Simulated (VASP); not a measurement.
Write the native input for VASP 6.6.1 that does the following.

* Task: single point
* Functional: PBE
* Dispersion: D3(BJ)
* Potentials or basis: VASP PAW PBE potentials, release 64 (O, H)
* Cutoff: 520 eV
* k mesh: 1 × 1 × 1
* Occupations: gaussian, width 0.005 eV
* Spin: no spin polarisation
* Dipole correction: no
* Further INCAR settings: ALGO = Normal; EDIFF = 1e-06; NBANDS = 11; NELMDL = -8

The structure of OH2 lies in POSCAR:

```
H2O
1.0
   12.0145847441      0.0000000000      0.0000000000
    0.0000000000     12.5145847441      0.0000000000
    0.0000000000      0.0000000000     13.0145847441
O H
1 2
Direct
    0.5067773200      0.5001991600      0.5299272700
    0.5021062600      0.5685485300      0.4951376300
    0.5034889600      0.4483116600      0.4747005300
```

The input as run:

INCAR

```
ALGO     = Normal         # electronic algorithm
EDIFF    = 1E-6           # SCF threshold, eV
ENCUT    = 520            # plane-wave cutoff, eV
GGA      = PE             # functional
GGA_COMPAT= F            
ISIF     = 2              # what is computed and relaxed
ISMEAR   = 0              # smearing method
IVDW     = 12             # dispersion correction
LASPH    = T              # aspherical terms in the spheres
LCHARG   = F              # write CHGCAR
LREAL    = F              # projectors in reciprocal space
LWAVE    = F              # write WAVECAR
NBANDS   = 11             # bands
NELM     = 120            # most SCF steps
NELMDL   = -8           
PREC     = Accurate       # precision mode
SIGMA    = 0.005          # smearing width, eV
```

KPOINTS

```
k-points
0
Gamma
  1 1 1
```

Potentials or basis: VASP PAW PBE potentials, release 64 (O, H).

Run with:

```sh
$ cat potpaw_PBE.64/O/POTCAR potpaw_PBE.64/H/POTCAR > POTCAR
$ mpirun -np 1 vasp_gam > vasp.out
```

Results of the run:

* Largest force: 0.138 eV/Å
* Gap between the frontier levels: 6.22 eV
* Dispersion energy per atom: -0.003 eV

Run time: 3.9 min on 1 thread of Intel Xeon 8481C, on a shared host, peak memory 1.3 GiB.
